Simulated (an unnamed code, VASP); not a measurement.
One calculation of Ge, two programs

File INCAR:

```
PREC = Accurate
ENCUT = 520
EDIFF = 1E-6
ISMEAR = 0
SIGMA = 0.2
LREAL = F
LASPH = T
NELM = 100
ALGO = Normal
ISIF = 2
LWAVE = F
LCHARG = F
GGA = PE
NBANDS = 51
```

The input KPOINTS:

```
Automatic mesh
0
Gamma
  8 6 2
```

Contents of POSCAR:

```
Ge
1.0
    2.6854305200      0.0000000000      0.0000000000
    0.0000000000      4.2838461649      0.0000000000
    0.0000000000      0.0000000000     11.6544854212
Ge
6
Direct
    0.0000000000      0.0000000000      0.1385092754
    0.0000000000      0.0000000000      0.6385092754
    0.0000000000      0.0000000000      0.3614907246
    0.0000000000      0.0000000000      0.8614907246
    0.0000000000      0.5000000000      0.5000000000
    0.0000000000      0.5000000000      0.0000000000
```

Input for the unnamed code:

```yaml
crystal:
  lattice:
    - [2.68543052, 0.0, 0.0]
    - [0.0, 4.2838461649, 0.0]
    - [0.0, 0.0, 11.6544854212]
  atoms:
    - { symbol: Ge, position: [0.0, 0.0, 0.1385092754] }
    - { symbol: Ge, position: [0.0, 0.0, 0.6385092754] }
    - { symbol: Ge, position: [0.0, 0.0, 0.3614907246] }
    - { symbol: Ge, position: [0.0, 0.0, 0.8614907246] }
    - { symbol: Ge, position: [0.0, 0.5, 0.5] }
    - { symbol: Ge, position: [0.0, 0.5, 0.0] }
basis:
  ecutwfc: 420
kpoints:
  mp_grid: { grid: [8, 6, 2] }
hamiltonian:
  xc: pbe
scf:
  occupations: { method: gaussian, width: 0.2 }
  lower_state_search: "off"
output:
  forces: true
  stress: true
  eigenvalues: true
```

Alike in both runs: task single point; functional PBE; k mesh 8 × 6 × 2; occupations gaussian, width 0.2 eV; no spin polarisation.

|  | VASP | unnamed code |
| --- | --- | --- |
| version | VASP 6.6.1 | unnamed code |
| potentials or method | VASP PAW PBE potentials, release 64 (Ge_d) | scalar-relativistic, plane waves, PAW |
| plane-wave cutoff (eV) | 520 | 420 |
| valence electrons in the cell | 84 | 84 |

The unnamed code gave:

| Property | Result |
| --- | --- |
| gap on the k mesh at the Fermi level (eV) | none |
| pressure (GPa) | 0.3 |
| traceless stress, the component that is largest in VASP (GPa) | -1.93 |
| rms of the force components (eV/Å) | 0.015 |

**Question.** Estimate VASP's values.

**Answer.** gap on the k mesh at the Fermi level (eV): none; pressure (GPa): 0.3; traceless stress, the component that is largest in VASP (GPa): -1.92; rms of the force components (eV/Å): 0.017.

Atom by atom the forces differ by 0.001 eV/Å (rms over components). A gap of «none» marks a metal or a gap that the smearing closes.

Run times:

- unnamed code: 13 s of wall time on 1 thread of an Arm Neoverse V2, started by `dft run input.yaml --threads 1 --pin off --max-ram 2560MiB --backend cpu --events-out ev --progress --plain --runs-dir out`.

Each run was timed once on a shared host, so it is rough. A time includes anything else that the run computed. The unnamed code was a development build. These times show the scale of the cost.
